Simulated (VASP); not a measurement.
Here is a VASP 6.6.1 calculation.

The input INCAR:

```
ALGO = Normal
EDIFF = 1E-6
ENCUT = 750
GGA = PE
GGA_COMPAT = F
ISIF = 2
ISMEAR = 0
LASPH = T
LCHARG = F
LREAL = F
LWAVE = F
NBANDS = 45
NELM = 120
PREC = Accurate
SIGMA = 0.1
```

The input KPOINTS:

```
k-points
0
Gamma
  4 4 4
```

POSCAR

```
MgZn3O4
1.0
    4.5982569100      0.0000000000      0.0000000000
    0.0000000000      4.5982569100      0.0000000000
    0.0000000000      0.0000000000      4.5982569100
Mg Zn O
1 3 4
Direct
    0.5000000000      0.5000000000      0.5000000000
    0.5000000000      0.0000000000      0.0000000000
    0.0000000000      0.0000000000      0.5000000000
    0.0000000000      0.5000000000      0.0000000000
    0.2500000000      0.7500000000      0.2500000000
    0.2500000000      0.2500000000      0.7500000000
    0.7500000000      0.7500000000      0.7500000000
    0.7500000000      0.2500000000      0.2500000000
```

Potentials or basis: VASP PAW PBE potentials, release 64 (Mg_sv, Zn, O).

Run with:

```sh
$ cat potpaw_PBE.64/Mg_sv/POTCAR potpaw_PBE.64/Zn/POTCAR potpaw_PBE.64/O/POTCAR > POTCAR
$ mpirun -np 1 vasp_std > vasp.out
```

Task: What does it give for the band gap on the k mesh?

Result: 1.28 eV.

Task: Predict the pressure.

Result: 1.9 GPa.

The PBE single point behind this (8 atoms in its input) took 70 s on one MPI rank of AMD EPYC 7R13 (Zen 3). The host was shared with other jobs.
